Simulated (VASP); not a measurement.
# LaSi2 in VASP: a series of runs

LaSi2 is run at these levels: PBE+D3(BJ); tasks: single point.

Program: VASP 6.6.1. These are calculated values, not measurements. Logs are shortened: lines on timing, memory, paths and dates and some standing lists are left out, and cuts for length are marked.

### Step 1. The cell of the first run

The cell holds a slab with vacuum, 3 atoms: a = 4.013 Å, b = 4.013 Å, c = 30.000 Å, α = 90.00°, β = 90.00°, γ = 120.00°.

### Step 2. Single point, PBE+D3(BJ) (biaxial strain +0.040, then relaxed in part)

Input file INCAR:

```
SYSTEM = LaSi2
PREC = Accurate ; ENCUT = 400
EDIFF = 1E-6 ; ISMEAR = 0
SIGMA = 0.1 ; LREAL = .FALSE.
LASPH = .TRUE. ; NELM = 200
ALGO = Normal ; ISIF = 2
LWAVE = .FALSE. ; LCHARG = .TRUE.
LDIPOL = .TRUE. ; IDIPOL = 3
DIPOL = 0.5 0.5 0.522 ; GGA = PE
IVDW = 12 ; LELF = .TRUE.
LVHAR = .TRUE. ; LVACPOTAV = .TRUE.
NBANDS = 16 ; GGA_COMPAT = .FALSE.
LMAXMIX = 6 ; NELMDL = -8
```

Input file KPOINTS:

```
regular mesh
0
G
  12 12 1
  0 0 0
```

Input file POSCAR:

```
LaSi2
1.0
    4.0125343661      0.0000000000      0.0000000000
   -2.0062671831      3.4749566946      0.0000000000
    0.0000000000      0.0000000000     30.0000000000
La Si
1 2
Direct
    0.0000000000      0.0000000000      0.5722336513
    0.3333333333      0.6666666667      0.5049809517
    0.6666666667      0.3333333333      0.4894520635
```

Potentials or basis: VASP PAW PBE potentials, release 64 (La, Si).

On the command line:

```
$ cat potpaw_PBE.64/La/POTCAR potpaw_PBE.64/Si/POTCAR > POTCAR
$ mpirun -np 1 vasp_std > vasp.out
```

OUTCAR:

```text
SYSTEM = LaSi2
   PREC = Accurate
   ENCUT = 400
   EDIFF = 1E-6
   ISMEAR = 0
   LREAL = .FALSE.
   LASPH = .TRUE.
   NELM = 200
   ISIF = 2
   GGA = PE
   IVDW = 12
   NELMDL = -8
 IVDW          = 12

 ion  position               nearest neighbor table
   1  0.000  0.000  0.572-   2 3.07   2 3.07   2 3.07   3 3.40   3 3.40   3 3.40
   2  0.333  0.667  0.505-   3 2.36   3 2.36   3 2.36   1 3.07   1 3.07   1 3.07
   3  0.667  0.333  0.489-   2 2.36   2 2.36   2 2.36   1 3.40   1 3.40   1 3.40

  LATTYP: Found a hexagonal cell.
 ALAT       =     4.0125343661
 C/A-ratio  =     7.4765714790

  Lattice vectors:

 A1 = (   4.0125343661,   0.0000000000,   0.0000000000)
 A2 = (  -2.0062671831,   3.4749566946,   0.0000000000)
 A3 = (   0.0000000000,   0.0000000000,  30.0000000000)

Analysis of symmetry for initial positions (statically):
=====================================================================
 Subroutine PRICEL returns:
 Original cell was already a primitive cell.

 Routine SETGRP: Setting up the symmetry group for a
 hexagonal supercell.

 Subroutine GETGRP returns: Found  6 space group operations
 (whereof  6 operations were pure point group operations)
 out of a pool of 24 trial point group operations.

The static configuration has the point symmetry C_3v.

Analysis of symmetry for dynamics (positions and initial velocities):
=====================================================================
 Subroutine PRICEL returns:
 Original cell was already a primitive cell.

 Routine SETGRP: Setting up the symmetry group for a
 hexagonal supercell.

 Subroutine GETGRP returns: Found  6 space group operations
 (whereof  6 operations were pure point group operations)
 out of a pool of 24 trial point group operations.

The dynamic configuration has the point symmetry C_3v.

 Subroutine INISYM returns: Found  6 space group operations
 (whereof  6 operations are pure point group operations),
 and found     1 'primitive' translations

----------------------------------------------------------------------------------------

                                     Primitive cell

  volume of cell :     418.3015

  direct lattice vectors                    reciprocal lattice vectors
     4.012534366  0.000000000  0.000000000     0.249219049  0.143886685  0.000000000
    -2.006267183  3.474956695  0.000000000     0.000000000  0.287773370  0.000000000
[... 87 lines left out ...]
   ISIF   =      2    stress and relaxation
   ISYM   =      2    0-nonsym 1-usesym 2-fastsym
   POTIM  = 0.5000    time-step for ionic-motion
   TEBEG  =    0.0;   TEEND  =   0.0 temperature during run
   PSTRESS=    0.0 pullay stress
   NELECT =      19.0000    total number of electrons
   NUPDOWN=      -1.0000    fix difference up-down
   EMIN   =  10.00;   EMAX   =-10.00  energy-range for DOS
   EFERMI =   0.00;   METHOD = LEGACY
   ISMEAR =     0;   SIGMA  =   0.10  broadening in eV -4-tet -1-fermi 0-gaus
   EFERMI_NEDOS =   21; number of points for ismear=-14 and -15
   IALGO  =     38    algorithm
   IMIX   =      4    mixing-type and parameters
     AMIX     =   0.40;   BMIX     =  1.00
     AMIX_MAG =   1.60;   BMIX_MAG =  1.00
  volume/ion in A,a.u.               =     139.43       940.95
  Fermi-wavevector in a.u.,A,eV,Ry     =   0.584112  1.103812  4.642131  0.341187
  Thomas-Fermi vector in A             =   1.629679
   LORBIT       =      0    0 simple, 1 ext, 2 COOP (PROOUT), +10 PAW based schemes
   GGA     = PE    functional components
   LHFCALC =     F    Hartree Fock is set to
   AEXX    =    0.0000 exact exchange contribution
   IVDW    =    12    specifies the selected vdW correction
   LEPSILON=     F    determine dielectric tensor
   LRPA    =     F    only Hartree local field effects (RPA)
 non-spin polarized calculation
 Gauss-broadening in eV      SIGMA  =   0.10
  energy-cutoff  :      400.00
  volume of cell :      418.30
 maximum number of plane-waves:      7705
 NGX is ok and might be reduce to    28
   NGX = 13   NGY = 13   NGZ = 97

 dipolmoment           0.000000      0.000000      0.000002 electrons x Angstroem

 number of electron      19.0000000 magnetization

 dipolmoment           0.000000      0.000000     -0.106543 electrons x Angstroem

 Free energy of the ion-electron system (eV)
  ---------------------------------------------------
  ext. energy  EPLUGINS =         0.00000000
  ---------------------------------------------------
  free energy    TOTEN  =       -15.24567402 eV

  energy without entropy =      -15.23057770  energy(sigma->0) =      -15.23812586

 E-fermi :  -1.9103     XC(G=0):  -2.2885

 val. band max:       -1.9181751513   @ k =   0.3333   0.0833   0.0000
 cond. band min:      -1.8979455639   @ k =   0.0833   0.0833   0.0000
 fundamental gap:      0.0202295874
 Fermi energy:        -1.9103080397

 k-point     1 :       0.0000    0.0000    0.0000
  band No.  band energies     occupation
      1     -35.1992      2.00000
      2     -19.1797      2.00000
      3     -18.5766      2.00000
      4     -18.5766      2.00000
      5     -12.8238      2.00000
      6      -5.8830      2.00000
[... 338 lines left out ...]
      3     -19.0092      2.00000
      4     -18.9966      2.00000
      5     -10.1816      2.00000
      6     -10.0607      2.00000
[... 8 lines left out ...]
     15      -0.4011      0.00000
     16      -0.3198      0.00000

------------------------ aborting loop because EDIFF is reached ----------------------------------------

 Edisp (eV)   -0.63884

 E8    (eV) :    -0.3199

  FORCE on cell =-STRESS in cart. coord.  units (eV):
  Direction    XX          YY          ZZ          XY          YZ          ZX
  --------------------------------------------------------------------------------------
  -------------------------------------------------------------------------------------
  Total      -2.60420    -2.60420    -0.02077     0.00000     0.00000     0.00000
  in kB      -9.97458    -9.97458    -0.07957     0.00000     0.00000     0.00000
  external pressure =       -6.68 kB  Pullay stress =        0.00 kB

 VOLUME and BASIS-vectors are now :
 -----------------------------------------------------------------------------
  energy-cutoff  :      400.00
  volume of cell :      418.30
      direct lattice vectors                 reciprocal lattice vectors
     4.012534366  0.000000000  0.000000000     0.249219049  0.143886685  0.000000000
    -2.006267183  3.474956695  0.000000000     0.000000000  0.287773370  0.000000000
     0.000000000  0.000000000 30.000000000     0.000000000  0.000000000  0.033333333

 POSITION                                       TOTAL-FORCE (eV/Angst)
 -----------------------------------------------------------------------------------
      0.00000      0.00000     17.16701        -0.000000      0.000000     -0.004592
     -0.00000      2.31664     15.14943         0.000000      0.000000      0.006275
      2.00627      1.15832     14.68356         0.000000     -0.000000     -0.001683
 -----------------------------------------------------------------------------------
    total drift:                                0.000000      0.000000     -0.000171

  FREE ENERGIE OF THE ION-ELECTRON SYSTEM (eV)
  ---------------------------------------------------
  free  energy   TOTEN  =       -15.8845091499 eV

  energy  without entropy=      -15.8694128302  energy(sigma->0) =      -15.87696099

 vacuum level on the upper side and lower side of the slab         1.397         2.779
```

stdout:

```text
POSCAR found type information on POSCAR LaSi
 POSCAR found :  2 types and       3 ions
 scaLAPACK will be used
 LDA part: xc-table for (Slater+PW92), standard interpolation
 POSCAR, INCAR and KPOINTS ok, starting setup
 FFT: planning ... GRIDC
 FFT: planning ... GRID_SOFT
 FFT: planning ... GRID
 WAVECAR not read
 entering main loop
 -----------------------------------------------------------------------------
|                                                                             |
|           W    W    AA    RRRRR   N    N  II  N    N   GGGG   !!!           |
|           W    W   A  A   R    R  NN   N  II  NN   N  G    G  !!!           |
|           W    W  A    A  R    R  N N  N  II  N N  N  G       !!!           |
|           W WW W  AAAAAA  RRRRR   N  N N  II  N  N N  G  GGG   !            |
|           WW  WW  A    A  R   R   N   NN  II  N   NN  G    G                |
|           W    W  A    A  R    R  N    N  II  N    N   GGGG   !!!           |
|                                                                             |
|     Did not find any points to average over, which means that no vacuum     |
|     field-free region was found. Please increase the size of  your cell     |
|     in the dimension of the dipole correction to obtain accurate            |
|     workfunction values.                                                    |
|                                                                             |
 -----------------------------------------------------------------------------
```

Run time: 3.4 min. Hardware: 1 thread of Intel Xeon (Emerald Rapids), shared host; peak memory 0.47 GiB.

Results:

| Item | Value |
| --- | --- |
| Free energy | -15.8845 eV |
| Largest force | 0.006 eV/Å |
| Band gap on the k mesh | zero (an odd number of electrons rules out a gap without spin polarisation) |
| Dispersion energy per atom | -0.213 eV |

Forces in eV/Å, atoms in the order of the input:
```
La   0.000  0.000 -0.005
Si   0.000  0.000  0.006
Si   0.000  0.000 -0.002
```

Levels at points of the mesh, in eV from the Fermi level:
| k point | band 5 | band 6 | band 7 | band 8 | band 9 | band 10 | band 11 | band 12 | band 13 | band 14 |
| --- | --- | --- | --- | --- | --- | --- | --- | --- | --- | --- |
| (0.00, 0.00, 0.00) | -10.91 | -3.97 | -2.16 | -2.16 | -0.81 | 0.02 | 0.20 | 0.65 | 0.65 | 1.34 |
| (0.50, 0.00, 0.00) | -9.12 | -7.49 | -3.34 | -2.31 | -1.62 | -0.07 | 0.84 | 0.92 | 1.32 | 1.41 |

Caveat: the cell differs from its parent crystal (biaxial strain +0.040, then relaxed in part); spin-orbit coupling is left out, which moves the levels of the heavy elements; an odd number of electrons without spin polarisation forces a metal; a magnetic or distorted state may lie lower.

### Step 3. Single point, PBE+D3(BJ)

This run uses another cell than the first one.

Input file INCAR:

```
SYSTEM = LaSi2
PREC = Accurate
ENCUT = 400
EDIFF = 1E-6
ISMEAR = 0
SIGMA = 0.1
LREAL = .False.
LASPH = .True.
NELM = 200
ALGO = Normal
ISIF = 2
LWAVE = .False.
LCHARG = .True.
LDIPOL = .True.
IDIPOL = 3
DIPOL = 0.5 0.5 0.522
GGA = PE
IVDW = 12
LELF = .True.
LVHAR = .True.
LVACPOTAV = .True.
NBANDS = 16
GGA_COMPAT = .False.
LMAXMIX = 6
NELMDL = -8
```

Input file KPOINTS:

```
regular mesh
0
Gamma
  12 12 1
  0 0 0
```

Input file POSCAR:

```
LaSi2
1.0
    3.8561507855      0.0000000000      0.0000000000
   -1.9280753928      3.3395245411      0.0000000000
    0.0000000000      0.0000000000     30.0000000000
La Si
1 2
Direct
    0.0000000000      0.0000000000      0.5744860796
    0.3333333333      0.6666666667      0.5073781759
    0.6666666667      0.3333333333      0.4848024111
```

Potentials or basis: VASP PAW PBE potentials, release 64 (La, Si).

On the command line:

```
$ cat potpaw_PBE.64/La/POTCAR potpaw_PBE.64/Si/POTCAR > POTCAR
$ mpirun -np 1 vasp_std > vasp.out
```

Run time: 8.2 min. Hardware: 1 thread of Intel Xeon 8481C, shared host; peak memory 0.46 GiB.

It converged, with:

```yaml
Free_energy: -15.9954 eV
Largest_force: 0.013 eV/Å
Band_gap_on_the_k_mesh: zero (an odd number of electrons rules out a gap without spin polarisation)
Dispersion_energy_per_atom: -0.229 eV
```

Forces on the atoms (eV/Å):
```
La   0.000  0.000  0.009
Si   0.000  0.000  0.004
Si   0.000  0.000 -0.013
```

Levels at points of the mesh, in eV from the Fermi level:
| k point | band 7 | band 8 | band 9 | band 10 | band 11 | band 12 |
| --- | --- | --- | --- | --- | --- | --- |
| (0.00, 0.00, 0.00) | -1.80 | -1.80 | -1.24 | 0.03 | 0.64 | 0.90 |
| (0.50, 0.00, 0.00) | -3.15 | -2.74 | -1.83 | 0.03 | 0.72 | 0.93 |

Caveat: spin-orbit coupling is left out, which moves the levels of the heavy elements; an odd number of electrons without spin polarisation forces a metal; a magnetic or distorted state may lie lower.

### Step 4. Single point, PBE+D3(BJ) (biaxial strain +0.020, then relaxed in part)

Changes to INCAR since step 3:

```diff
@@ -12,3 +12,3 @@
 LWAVE = .False.
-LCHARG = .True.
+LCHARG = .False.
 LDIPOL = .True.
@@ -18,5 +18,2 @@
 IVDW = 12
-LELF = .True.
-LVHAR = .True.
-LVACPOTAV = .True.
 NBANDS = 16
```

KPOINTS is that of step 3.

Input file POSCAR:

```
LaSi2
1.0
    3.9353702437      0.0000000000      0.0000000000
   -1.9676851219      3.4081306043      0.0000000000
    0.0000000000      0.0000000000     30.0000000000
La Si
1 2
Direct
    0.0000000000      0.0000000000      0.5735640943
    0.3333333333      0.6666666667      0.5068106508
    0.6666666667      0.3333333333      0.4862919214
```

On the command line:

```
$ cat potpaw_PBE.64/La/POTCAR potpaw_PBE.64/Si/POTCAR > POTCAR
$ mpirun -np 1 vasp_std > vasp.out
```

It took 4 min on 1 thread of Intel Xeon 8481C, shared host; peak memory 0.46 GiB.

Results (log left out):

```
Free energy                : -15.9661 eV
Largest force              : 0.009 eV/Å
Band gap on the k mesh     : zero (an odd number of electrons rules out a gap without spin polarisation)
Dispersion energy per atom : -0.221 eV
```

Forces on the atoms (eV/Å):
```
La   0.000  0.000 -0.009
Si   0.000  0.000  0.003
Si   0.000  0.000  0.006
```

Levels at points of the mesh, in eV from the Fermi level:
| k point | band 5 | band 6 | band 7 | band 8 | band 9 | band 10 | band 11 | band 12 | band 13 | band 14 |
| --- | --- | --- | --- | --- | --- | --- | --- | --- | --- | --- |
| (0.00, 0.00, 0.00) | -11.04 | -4.20 | -1.94 | -1.94 | -1.04 | 0.06 | 0.45 | 0.79 | 0.79 | 1.32 |
| (0.50, 0.00, 0.00) | -9.14 | -7.50 | -3.21 | -2.56 | -1.71 | 0.00 | 0.80 | 0.90 | 1.34 | 1.42 |

Caveat: the cell differs from its parent crystal (biaxial strain +0.020, then relaxed in part); spin-orbit coupling is left out, which moves the levels of the heavy elements; an odd number of electrons without spin polarisation forces a metal; a magnetic or distorted state may lie lower.

### Step 5. The runs side by side

```tsv
cell	gap on the mesh (eV)	largest force (eV/Å)
a = 4.013, b = 4.013, c = 30.000 Å, angles 90.0, 90.0, 120.0°, 3 atoms, atomic positions A	none	0.01
a = 3.856, b = 3.856, c = 30.000 Å, angles 90.0, 90.0, 120.0°, 3 atoms, atomic positions B	none	0.01
a = 3.935, b = 3.935, c = 30.000 Å, angles 90.0, 90.0, 120.0°, 3 atoms, atomic positions C	none	0.01
```

Alike in all rows: task single point; level PBE+D3(BJ); potentials or basis VASP PAW PBE potentials, release 64 (La, Si); no spin polarisation; k mesh 12 × 12 × 1; cutoff (eV) 400; smearing gaussian 0.1 eV.

Caveats: spin-orbit coupling is left out, which moves the levels of the heavy elements; an odd number of electrons without spin polarisation forces a metal; a magnetic or distorted state may lie lower.

Total energies depend on the potentials used, so only differences within one code and one set of settings carry meaning.

The gap in the log of VASP goes by the Fermi energy; the results here count the filled bands.